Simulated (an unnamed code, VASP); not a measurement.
# MgSi: VASP beside the unnamed code

```xyz
4
Lattice="1.4126 -5.1553 0.0000 1.4126 5.1553 0.0000 0.0000 0.0000 4.3624" Properties=species:S:1:pos:R:3 pbc="T T T"
Mg    1.4126   -3.4202    3.2718
Mg    1.4126    3.4202    1.0906
Si    1.4126    0.5940    1.0906
Si    1.4126   -0.5940    3.2718
```

Alike in both runs: task single point; functional PBEsol; k mesh 14 × 14 × 10; occupations gaussian, width 0.1 eV; no spin polarisation.

|  | VASP | unnamed code |
| --- | --- | --- |
| version | VASP 6.6.1 | unnamed code |
| potentials or method | VASP PAW PBE potentials, release 64 (Mg, Si) | scalar-relativistic, plane waves, PAW |
| plane-wave cutoff (eV) | 520 | 420 |
| valence electrons in the cell | 12 | 28 |

```csv
,VASP,unnamed code,unnamed code less VASP
gap on the k mesh at the Fermi level (eV),none,none,-
pressure (GPa),7.1,7.0,-0.03
"traceless stress, the component that is largest in VASP (GPa)",-1.15,-1.15,+0.003
rms of the force components (eV/Å),0.364,0.361,-0.0031
```

VASP's potentials were made for PBE, not for PBEsol. Atom by atom the forces differ by 0.004 eV/Å (rms over components). A gap of «none» marks a metal or a gap that the smearing closes. VASP's potentials hold 12 valence electrons a cell and the unnamed code's 28, so a difference there can come from the potentials and not from the codes.

How long it took:

- unnamed code: 18 s of wall time on 1 thread (processor not recorded), started by `dft run input.yaml --threads 1 --pin off --max-ram 1331MiB --backend cpu --events-out ev --progress --plain --runs-dir out`.

Each time is that of a single run on a shared host, so it is rough. A time includes anything else that the run computed. The unnamed code was a development build. These times show the scale of the cost.
